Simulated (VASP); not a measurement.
## Zr2Si2C: single point with PBE

Crystal: Zr2Si2C.

```xyz
5
Lattice="4.5332 0.0000 0.0000 0.0000 3.1830 0.0000 -1.0771 0.0000 5.3871" Properties=species:S:1:pos:R:3 pbc="T T T"
Zr    0.1138    1.5915    1.2207
Zr    1.3015    0.0000    4.0650
Si    3.5661    1.5915    3.9203
Si    2.3166    0.0000    1.4251
C     3.6089    0.0000    2.8366
```

- Program: VASP 6.6.1
- Task: single point
- Functional: PBE
- Potentials or basis: VASP PAW PBE potentials, release 64 (Zr_sv, Si, C)
- Cutoff: 520 eV
- k mesh: 4 × 6 × 4
- Occupations: gaussian, width 0.1 eV
- Spin: no spin polarisation
- Dipole correction: no
- Further INCAR settings: ALGO = Normal; EDIFF = 1e-06; NBANDS = 26

| Property | Result |
| --- | --- |
| Pressure | 0.0 GPa |
| Largest force | 0.089 eV/Å |
| Band gap on the k mesh | zero (bands 18 and 19 overlap by 0.34 eV) |

Forces on the atoms (eV/Å):
```
Zr  -0.046  0.000 -0.031
Zr   0.012  0.000  0.089
Si   0.008  0.000 -0.007
Si   0.053  0.000 -0.027
C   -0.026  0.000 -0.024
```

Stress tensor (GPa, compression positive):
```
-0.06  0.00 -0.07
 0.00 -0.15  0.00
-0.07  0.00  0.09
```

Levels at points of the mesh, in eV from the Fermi level:
| k point | band 15 | band 16 | band 17 | band 18 | band 19 | band 20 | band 21 | band 22 |
| --- | --- | --- | --- | --- | --- | --- | --- | --- |
| (0.00, 0.00, 0.00) | -2.45 | -1.73 | -1.47 | -0.10 | 1.13 | 1.43 | 1.89 | 2.00 |
| (0.50, 0.00, 0.00) | -3.27 | -1.46 | -0.50 | -0.02 | 0.54 | 1.44 | 1.86 | 2.21 |
| (0.00, 0.50, 0.00) | -3.38 | -3.36 | -2.94 | -0.67 | 1.56 | 2.26 | 2.51 | 2.82 |
| (0.50, 0.50, 0.00) | -2.77 | -2.10 | -2.02 | -0.31 | 0.19 | 0.91 | 1.49 | 1.61 |
| (0.00, 0.00, 0.50) | -2.87 | -1.89 | -1.65 | -0.90 | 1.40 | 1.93 | 2.23 | 2.46 |
| (0.50, 0.00, 0.50) | -2.54 | -2.11 | -0.55 | 0.11 | 0.23 | 0.77 | 2.02 | 2.14 |
| (0.00, 0.50, 0.50) | -3.81 | -3.08 | -2.64 | -0.36 | -0.23 | 1.56 | 2.09 | 3.17 |
| (0.50, 0.50, 0.50) | -3.54 | -2.11 | -1.34 | -1.05 | 0.52 | 1.08 | 1.72 | 1.76 |

Run time: 26 s on 1 thread of Intel(R) Xeon(R) 6975P-C (Granite Rapids), on a shared host, peak memory 0.22 GiB.
